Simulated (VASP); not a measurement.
LaTi: relaxation of cell and atoms with LDA

The system is LaTi.

```
Ti La
1.0
     3.92140    0.00000    0.00000
     0.00000    3.92140    0.00000
     0.00000    0.00000    3.92140
Ti La
1 1
Direct
  0.50000 0.50000 0.50000
  0.00000 0.00000 0.00000
```

- Program: VASP 6.6.1
- Task: relaxation of cell and atoms
- Functional: LDA
- Potentials or basis: VASP PAW LDA potentials, release 64 (Ti_sv, La)
- Cutoff: 500 eV
- k mesh: 5 × 5 × 5
- Occupations: fermi-dirac, width 0.1 eV
- Spin: no spin polarisation
- Dipole correction: no
- Further INCAR settings: ALGO = Normal; EDIFF = 1e-07; IBRION = 2; EDIFFG = -0.01; NSW = 60; ISIF = 3

```json
{"Relaxed volume": "23.41 Å³/atom", "Relaxed cell": "a = 3.604 Å, b = 3.604 Å, c = 3.604 Å, α = 90.00°, β = 90.00°, γ = 90.00°", "Space group after relaxing (to 0.1 Å)": "Pm-3m (No. 221)", "Energy gained by relaxing": "245.9 meV/atom", "Ionic steps": "15", "Pressure after relaxing": "-0.1 GPa", "Band gap on the k mesh": "zero (an odd number of electrons rules out a gap without spin polarisation)"}
```

Step by step:
```tsv
step	energy change (eV)	largest force (eV/Å)	pressure (GPa)	volume (Å³)
1	0.0000	0.0000	-9.56	60.30
2	-0.4889	0.0000	1.09	45.93
3	-0.4917	0.0000	0.07	46.71
4	-0.4916	0.0000	-0.24	46.96
5	-0.4916	0.0000	-0.23	46.96
6	-0.4916	0.0000	-0.21	46.94
7	-0.4916	0.0000	-0.21	46.94
8	-0.4916	0.0000	-0.21	46.94
9	-0.4916	0.0000	-0.21	46.94
10	-0.4916	0.0000	-0.21	46.94
11	-0.4916	0.0000	-0.20	46.94
12	-0.4916	0.0000	-0.20	46.93
13	-0.4916	0.0000	-0.17	46.91
14	-0.4917	0.0000	-0.13	46.88
15	-0.4917	0.0000	-0.05	46.82
```

Final structure:
```
Ti La
1.0
     3.60415    0.00000    0.00000
     0.00000    3.60415    0.00000
     0.00000    0.00000    3.60415
Ti La
1 1
Direct
  0.50000 0.50000 0.50000
  0.00000 0.00000 0.00000
```

Levels at points of the mesh, in eV from the Fermi level:
| k point | band 9 | band 10 | band 11 | band 12 | band 13 | band 14 |
| --- | --- | --- | --- | --- | --- | --- |
| (0.00, 0.00, 0.00) | -4.12 | -2.36 | -2.36 | 0.77 | 0.77 | 0.77 |

Wall time 71 s on 1 thread of Intel(R) Xeon(R) Processor (Emerald Rapids), with other jobs on the host, peak memory 0.17 GiB.

Caveat: the volume moved by over 15 % at a fixed basis, so the end points are rough; spin-orbit coupling is left out, which moves the levels of the heavy elements.
